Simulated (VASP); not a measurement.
Input of a VASP 6.6.1 run:

INCAR

```
SYSTEM = Bi
ALGO     = Normal         ! electronic algorithm
EDIFF    = 1E-6           ! SCF threshold, eV
ENCUT    = 500            ! plane-wave cutoff, eV
GGA      = PS             ! functional
GGA_COMPAT= .False.      
ISIF     = 2              ! what is computed and relaxed
ISMEAR   = 0              ! smearing method
LASPH    = .True.         ! aspherical terms in the spheres
LCHARG   = .False.        ! write CHGCAR
LREAL    = .False.        ! projectors in reciprocal space
LWAVE    = .False.        ! write WAVECAR
NBANDS   = 14             ! bands
NELM     = 120            ! most SCF steps
PREC     = Accurate       ! precision mode
SIGMA    = 0.1            ! smearing width, eV
```

KPOINTS

```
k-points
0
Gamma
  16 16 16
  0 0 0
```

POSCAR

```
Bi
1.0
   -1.7586450237      1.7586450237      1.7586450237
    1.7586450237     -1.7586450237      1.7586450237
    1.7586450237      1.7586450237     -1.7586450237
Bi
1
Direct
    0.0000000000      0.0000000000      0.0000000000
```

Potentials or basis: VASP PAW PBE potentials, release 64 (Bi_d).

Launch:

```console
$ cat potpaw_PBE.64/Bi_d/POTCAR > POTCAR
$ mpirun -np 1 vasp_std > vasp.out
```

(1) Predict the pressure.

(2) What does it give for the band gap on the k mesh?

Answers

(1) 40.8 GPa.

(2) zero (an odd number of electrons rules out a gap without spin polarisation).

Caveat: the cell stands under pressure; the PAW data sets were made with another functional, which shifts forces and pressure a little; spin-orbit coupling is left out, which moves the levels of the heavy elements.

Cost: the PBEsol single point behind this took 19 s on one MPI rank of Intel Xeon 8481C. The host was shared with other jobs, which can slow a run.
